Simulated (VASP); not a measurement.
# YGa3Te (P4mm) in VASP: relaxation of cell and atoms with PBE

Aim: the relaxation of cell and atoms of YGa3Te with PBE.

All numbers are computed with VASP 6.6.1; they aren't measurements. Logs are shortened: lines on timing, memory, paths and dates and some standing lists are left out, and cuts for length are marked.

## 1. The cell of the first run

The structure is tetragonal, space group P4mm (No. 99). Conventional cell: a = 3.997 Å, b = 3.997 Å, c = 7.723 Å, α = 90.00°, β = 90.00°, γ = 90.00°. Y (site symmetry 4mm) has 8 Ga at 3.12 to 3.72 Å and 4 Te at 3.19 Å and 4 Y at 4.00 Å within 4.1 Å. Ga (site symmetry 4mm) has 4 Ga at 2.70 Å and 1 Te at 2.79 Å and 4 Y at 3.12 Å within 3.6 Å. Ga (site symmetry 2mm) has 6 Ga at 2.70 to 2.83 Å and 2 Te at 3.70 Å and 2 Y at 3.72 Å within 3.8 Å. Within 3.7 Å of Te (site symmetry 4mm) lie 5 Ga at 2.79 to 3.70 Å and 4 Y at 3.19 Å.

## 2. Relaxation of cell and atoms, PBE

Input file INCAR:

```
ALGO     = Fast           # electronic algorithm
EDIFF    = 1E-6           # SCF threshold, eV
EDIFFG   = -0.01          # ionic threshold
ENCUT    = 600            # plane-wave cutoff, eV
GGA      = PE             # functional
IBRION   = 2              # ionic algorithm
ISIF     = 3              # what is computed and relaxed
ISMEAR   = 0              # smearing method
LASPH    = T              # aspherical terms in the spheres
LCHARG   = F              # write CHGCAR
LREAL    = F              # projectors in reciprocal space
LWAVE    = F              # write WAVECAR
NELM     = 80             # most SCF steps
NSW      = 100            # ionic steps
PREC     = Accurate       # precision mode
SIGMA    = 0.1            # smearing width, eV
```

Input file KPOINTS:

```
k-points
0
Gamma
  10 10 6
```

Input file POSCAR:

```
YGa3Te
1.0
    3.9973683330      0.0000000000      0.0000000000
    0.0000000000      3.9973683330      0.0000000000
    0.0000000000      0.0000000000      7.7230835865
Y Ga Te
1 3 1
Direct
    0.0000000000      0.0000000000      0.9335161573
    0.5000000000      0.5000000000      0.1040094385
    0.0000000000      0.5000000000      0.3399173121
    0.5000000000      0.0000000000      0.3399173121
    0.5000000000      0.5000000000      0.7426397798
```

Potentials or basis: VASP PAW PBE potentials, release 64 (Y_sv, Ga_d, Te).

The run is started by

```
> cat potpaw_PBE.64/Y_sv/POTCAR potpaw_PBE.64/Ga_d/POTCAR potpaw_PBE.64/Te/POTCAR > POTCAR
> mpirun -np 1 vasp_std > vasp.out
```

OUTCAR:

```text
EDIFF = 1E-6
   EDIFFG = -0.01
   ENCUT = 600
   GGA = PE
   IBRION = 2
   ISIF = 3
   ISMEAR = 0
   LASPH = T
   LREAL = F
   NELM = 80
   NSW = 100
   PREC = Accurate

 ion  position               nearest neighbor table
   1  0.000  0.000  0.934-   2 3.12   2 3.12   2 3.12   2 3.12   5 3.19   5 3.19   5 3.19   5 3.19

   2  0.500  0.500  0.104-   3 2.70   4 2.70   4 2.70   3 2.70   5 2.79   1 3.12   1 3.12   1 3.12
                             1 3.12
   3  0.000  0.500  0.340-   2 2.70   2 2.70   4 2.83   4 2.83   4 2.83   4 2.83
   4  0.500  0.000  0.340-   2 2.70   2 2.70   3 2.83   3 2.83   3 2.83   3 2.83
   5  0.500  0.500  0.743-   2 2.79   1 3.19   1 3.19   1 3.19   1 3.19

  LATTYP: Found a simple tetragonal cell.
 ALAT       =     3.9973683330
 C/A-ratio  =     1.9320420194

  Lattice vectors:

 A1 = (   3.9973683330,   0.0000000000,   0.0000000000)
 A2 = (   0.0000000000,   3.9973683330,   0.0000000000)
 A3 = (   0.0000000000,   0.0000000000,   7.7230835865)

Analysis of symmetry for initial positions (statically):
=====================================================================
 Subroutine PRICEL returns:
 Original cell was already a primitive cell.

 Routine SETGRP: Setting up the symmetry group for a
 simple tetragonal supercell.

 Subroutine GETGRP returns: Found  8 space group operations
 (whereof  8 operations were pure point group operations)
 out of a pool of 16 trial point group operations.

The static configuration has the point symmetry C_4v.

Analysis of symmetry for dynamics (positions and initial velocities):
=====================================================================
 Subroutine PRICEL returns:
 Original cell was already a primitive cell.

 Routine SETGRP: Setting up the symmetry group for a
 simple tetragonal supercell.

 Subroutine GETGRP returns: Found  8 space group operations
 (whereof  8 operations were pure point group operations)
 out of a pool of 16 trial point group operations.

The dynamic configuration has the point symmetry C_4v.

 Subroutine INISYM returns: Found  8 space group operations
 (whereof  8 operations are pure point group operations),
 and found     1 'primitive' translations

----------------------------------------------------------------------------------------

                                     Primitive cell

  volume of cell :     123.4068

  direct lattice vectors                    reciprocal lattice vectors
     3.997368333  0.000000000  0.000000000     0.250164587  0.000000000  0.000000000
     0.000000000  3.997368333  0.000000000     0.000000000  0.250164587  0.000000000
     0.000000000  0.000000000  7.723083586     0.000000000  0.000000000  0.129481960

  length of vectors
     3.997368333  3.997368333  7.723083586     0.250164587  0.250164587  0.129481960

  position of ions in fractional coordinates (direct lattice)
     0.000000000  0.000000000  0.933516157
     0.500000000  0.500000000  0.104009439
     0.000000000  0.500000000  0.339917312
     0.500000000  0.000000000  0.339917312
     0.500000000  0.500000000  0.742639780

  ion indices of the primitive-cell ions
   primitive index   ion index
                 1           1
                 2           2
                 3           3
                 4           4
                 5           5

----------------------------------------------------------------------------------------

 KPOINTS: k-points

Automatic generation of k-mesh.
 Grid dimensions read from file:
 generate k-points for:   10   10    6

 Generating k-lattice:

  Cartesian coordinates                     Fractional coordinates (reciprocal lattice)
     0.025016459  0.000000000  0.000000000     0.100000000  0.000000000  0.000000000
     0.000000000  0.025016459  0.000000000     0.000000000  0.100000000  0.000000000
     0.000000000  0.000000000  0.021580327     0.000000000  0.000000000  0.166666667

  Length of vectors
     0.025016459  0.025016459  0.021580327

  Shift w.r.t. Gamma in fractional coordinates (k-lattice)
     0.000000000  0.000000000  0.000000000

 Subroutine IBZKPT returns following result:
 ===========================================

 Found     84 irreducible k-points:

 Following reciprocal coordinates:
            Coordinates               Weight
  0.000000  0.000000  0.000000      1.000000
  0.100000  0.000000  0.000000      4.000000
  0.200000  0.000000  0.000000      4.000000
  0.300000  0.000000  0.000000      4.000000
  0.400000  0.000000  0.000000      4.000000
  0.500000  0.000000  0.000000      2.000000
[... 16 lines left out ...]
  0.100000  0.000000  0.166667      8.000000
  0.200000  0.000000  0.166667      8.000000
 [... further k-points ...]
   k-points           NKPTS =     84   k-points in BZ     NKDIM =     84   number of bands    NBANDS=     33
   number of dos      NEDOS =    301   number of ions     NIONS =      5
   total plane-waves  NPLWV =  65536
   dimension x,y,z NGX =    32 NGY =   32 NGZ =   64
   dimension x,y,z NGXF=    64 NGYF=   64 NGZF=  128
   ions per type =               1   3   1
   NGX,Y,Z   is equivalent  to a cutoff of  13.31, 13.31, 13.78 a.u.
   NGXF,Y,Z  is equivalent  to a cutoff of  26.62, 26.62, 27.55 a.u.
 SYSTEM =  unknown system
   PREC   = accura    normal or accurate (medium, high low for compatibility)
   ISTART =      0    job   : 0-new  1-cont  2-samecut
   ICHARG =      2    charge: 1-file 2-atom 10-const
   ISPIN  =      1    spin polarized calculation?
   LNONCOLLINEAR =      F non collinear calculations
   LSORBIT =      F    spin-orbit coupling
   LASPH  =      T    aspherical Exc in radial PAW
   ENCUT  =  600.0 eV  44.10 Ry    6.64 a.u.   7.98  7.98 15.42*2*pi/ulx,y,z
   NELM   =     80;   NELMIN=  2; NELMDL= -5     # of ELM steps
   EDIFF  = 0.1E-05   stopping-criterion for ELM
   LREAL  =      F    real-space projection
   EDIFFG = -.1E-01   stopping-criterion for IOM
   NSW    =    100    number of steps for IOM
   IBRION =      2    ionic relax: 0-MD 1-quasi-New 2-CG
   NFREE  =      1    steps in history (QN), initial steepest desc. (CG)
   ISIF   =      3    stress and relaxation
   ISYM   =      2    0-nonsym 1-usesym 2-fastsym
   POTIM  = 0.5000    time-step for ionic-motion
   TEBEG  =    0.0;   TEEND  =   0.0 temperature during run
   PSTRESS=    0.0 pullay stress
   NELECT =      56.0000    total number of electrons
   NUPDOWN=      -1.0000    fix difference up-down
   EMIN   =  10.00;   EMAX   =-10.00  energy-range for DOS
   EFERMI =   0.00;   METHOD = LEGACY
   ISMEAR =     0;   SIGMA  =   0.10  broadening in eV -4-tet -1-fermi 0-gaus
   EFERMI_NEDOS =   21; number of points for ismear=-14 and -15
   IALGO  =     68    algorithm
   IMIX   =      4    mixing-type and parameters
     AMIX     =   0.40;   BMIX     =  1.00
     AMIX_MAG =   1.60;   BMIX_MAG =  1.00
  volume/ion in A,a.u.               =      24.68       166.56
  Fermi-wavevector in a.u.,A,eV,Ry     =   1.258030  2.377333 21.533132  1.582641
  Thomas-Fermi vector in A             =   2.391660
   LORBIT       =      0    0 simple, 1 ext, 2 COOP (PROOUT), +10 PAW based schemes
   GGA     = PE    functional components
   LHFCALC =     F    Hartree Fock is set to
   AEXX    =    0.0000 exact exchange contribution
   IVDW    =     0    specifies the selected vdW correction
   LEPSILON=     F    determine dielectric tensor
   LRPA    =     F    only Hartree local field effects (RPA)
 conjugate gradient relaxation of ions
 non-spin polarized calculation
 RMM-DIIS sequential band-by-band and
 Gauss-broadening in eV      SIGMA  =   0.10
  energy-cutoff  :      600.00
  volume of cell :      123.41
 maximum number of plane-waves:      4160
 NGX is ok and might be reduce to    32

--------------------------------------- Ionic step        1  -------------------------------------------

 number of electron      56.0000007 magnetization

 Free energy of the ion-electron system (eV)
  ---------------------------------------------------
  ext. energy  EPLUGINS =         0.00000000
  ---------------------------------------------------
  free energy    TOTEN  =       -20.43280770 eV

  energy without entropy =      -20.42364651  energy(sigma->0) =      -20.42822710

------------------------ aborting loop because EDIFF is reached ----------------------------------------

  FORCE on cell =-STRESS in cart. coord.  units (eV):
  Direction    XX          YY          ZZ          XY          YZ          ZX
  --------------------------------------------------------------------------------------
  -------------------------------------------------------------------------------------
  Total       -0.3190633     -0.3190633      0.6226917      0.0000000      0.0000000      0.0000000
  in kB       -4.1423655     -4.1423655      8.0843408      0.0000000      0.0000000      0.0000000
  external PRESSURE =      -0.0667967 kB  Pullay stress =       0.0000000 kB
[... 98 lines left out ...]
  FREE ENERGIE OF THE ION-ELECTRON SYSTEM (eV)
  ---------------------------------------------------
  free  energy   TOTEN  =       -20.4387795419 eV

  energy  without entropy=      -20.4302864329  energy(sigma->0) =      -20.43453299

[... ionic steps 4 to 19 ...]

--------------------------------------- Ionic step       20  -------------------------------------------

 number of electron      55.9999979 magnetization

------------------------ aborting loop because EDIFF is reached ----------------------------------------

  FORCE on cell =-STRESS in cart. coord.  units (eV):
  Direction    XX          YY          ZZ          XY          YZ          ZX
  --------------------------------------------------------------------------------------
  -------------------------------------------------------------------------------------
  Total        0.0327039      0.0327039     -0.0054329      0.0000000      0.0000000      0.0000000
  in kB        0.4200069      0.4200069     -0.0697736      0.0000000      0.0000000      0.0000000
  external PRESSURE =       0.2567467 kB  Pullay stress =       0.0000000 kB
[... 63 lines left out ...]
  energy  without entropy=      -20.4335622058  energy(sigma->0) =      -20.43784079

--------------------------------------- Ionic step       22  -------------------------------------------

 number of electron      55.9999980 magnetization

 Free energy of the ion-electron system (eV)
  ---------------------------------------------------
  ext. energy  EPLUGINS =         0.00000000
  ---------------------------------------------------
  free energy    TOTEN  =       -20.44211561 eV

  energy without entropy =      -20.43354346  energy(sigma->0) =      -20.43782953

 E-fermi :   4.8348     XC(G=0):  -9.8848

 val. band max:        4.8255406485   @ k =   0.2000   0.2000   0.1667
 cond. band min:       4.8453814822   @ k =   0.3000   0.3000   0.0000
 fundamental gap:      0.0198408337
 Fermi energy:         4.8348170375

 k-point     1 :       0.0000    0.0000    0.0000
  band No.  band energies     occupation
      1     -38.3305      2.00000
      2     -18.3880      2.00000
      3     -18.2513      2.00000
      4     -18.2513      2.00000
      5     -10.0963      2.00000
      6     -10.0788      2.00000
[... 853 lines left out ...]
     32       6.8260      0.00000
     33       7.6027      0.00000

 [... further k-points ...]
[... 5 lines left out ...]
  --------------------------------------------------------------------------------------
  -------------------------------------------------------------------------------------
  Total        0.0293287      0.0293287      0.0164279      0.0000000      0.0000000      0.0000000
  in kB        0.3765030      0.3765030      0.2108908      0.0000000      0.0000000      0.0000000
  external PRESSURE =       0.3212990 kB  Pullay stress =       0.0000000 kB
[... 20 lines left out ...]
  FREE ENERGIE OF THE ION-ELECTRON SYSTEM (eV)
  ---------------------------------------------------
  free  energy   TOTEN  =       -20.4421156091 eV

  energy  without entropy=      -20.4335434564  energy(sigma->0) =      -20.43782953

 reached required accuracy - stopping structural energy minimisation
```

Run time: 75 min. Hardware: 1 thread of Intel Xeon 8259CL, shared host; peak memory 0.59 GiB.

Results:

```yaml
Free_energy: -20.4421 eV
Relaxed_volume: 24.96 Å³/atom
Relaxed_cell: a = 3.980 Å, b = 3.980 Å, c = 7.877 Å, α = 90.00°, β = 90.00°, γ = 90.00°
Space_group_after_relaxing_to_0.1_Å: P4mm (No. 99)
Energy_gained_by_relaxing: 1.9 meV/atom
Ionic_steps: 22
Pressure_after_relaxing: 0.0 GPa
Largest_force_after_relaxing: 0.010 eV/Å
Band_gap_on_the_k_mesh: zero (bands 28 and 29 overlap by 2.08 eV)
```

Forces on the atoms (eV/Å):
```
Y    0.000  0.000  0.004
Ga   0.000  0.000  0.004
Ga   0.000  0.000 -0.009
Ga   0.000  0.000 -0.009
Te   0.000  0.000  0.010
```

Step by step:
| step | energy change (eV) | largest force (eV/Å) | pressure (GPa) | volume (Å³) |
| --- | --- | --- | --- | --- |
| 1 | 0.0000 | 0.1347 | -0.01 | 123.41 |
| 2 | -0.0049 | 0.0559 | 0.04 | 123.39 |
| 3 | -0.0060 | 0.0832 | 0.10 | 123.36 |
| 4 | -0.0066 | 0.0786 | -0.07 | 123.67 |
| 5 | -0.0068 | 0.0777 | -0.06 | 123.76 |
| 6 | -0.0070 | 0.0757 | -0.06 | 123.92 |
| 7 | -0.0074 | 0.0728 | -0.10 | 124.25 |
| 8 | -0.0076 | 0.0656 | -0.24 | 124.91 |
| 9 | -0.0080 | 0.0486 | -0.19 | 124.90 |
| 10 | -0.0085 | 0.0506 | -0.04 | 124.85 |
| 11 | -0.0085 | 0.0546 | 0.00 | 124.84 |
| 12 | -0.0086 | 0.0520 | -0.05 | 124.83 |
| 13 | -0.0088 | 0.0388 | 0.01 | 124.81 |
| 14 | -0.0092 | 0.0222 | 0.04 | 124.76 |
| 15 | -0.0091 | 0.0268 | 0.11 | 124.67 |
| 16 | 0.0531 | 0.0169 | 0.26 | 124.72 |
| 17 | -0.0093 | 0.0105 | 0.07 | 124.74 |
| 18 | -0.0093 | 0.0106 | 0.07 | 124.74 |
| 19 | -0.0093 | 0.0108 | 0.07 | 124.75 |
| 20 | -0.0093 | 0.0112 | 0.03 | 124.75 |
| 21 | -0.0093 | 0.0114 | 0.03 | 124.77 |
| 22 | -0.0093 | 0.0097 | 0.03 | 124.81 |

Final structure:
```
Y Ga Te
1.0
     3.98037    0.00000    0.00000
     0.00000    3.98037    0.00000
     0.00000    0.00000    7.87747
Y Ga Te
1 3 1
Direct
  0.00000 0.00000 0.93515
  0.50000 0.50000 0.10553
  0.00000 0.50000 0.33605
  0.50000 0.00000 0.33605
  0.50000 0.50000 0.74722
```

Levels at points of the mesh, in eV from the Fermi level:
| k point | band 25 | band 26 | band 27 | band 28 | band 29 | band 30 | band 31 | band 32 |
| --- | --- | --- | --- | --- | --- | --- | --- | --- |
| (0.00, 0.00, 0.00) | -1.47 | -0.97 | -0.63 | -0.63 | 0.24 | 0.25 | 1.84 | 2.46 |
| (0.50, 0.00, 0.00) | -1.96 | -1.89 | -0.62 | 1.13 | 1.29 | 1.36 | 1.90 | 2.65 |
| (0.50, 0.50, 0.00) | -3.75 | -3.75 | -2.73 | -0.95 | -0.95 | 1.47 | 1.81 | 3.32 |
| (0.00, 0.00, 0.50) | -1.47 | -0.88 | -0.63 | -0.63 | 0.04 | 1.88 | 2.45 | 2.45 |
| (0.50, 0.00, 0.50) | -2.56 | -1.85 | -0.80 | 0.17 | 0.97 | 1.81 | 1.84 | 3.31 |
| (0.50, 0.50, 0.50) | -3.78 | -3.01 | -2.66 | -0.82 | -0.82 | -0.44 | 1.07 | 3.19 |

Caveat: spin-orbit coupling is left out, which moves the levels of the heavy elements.
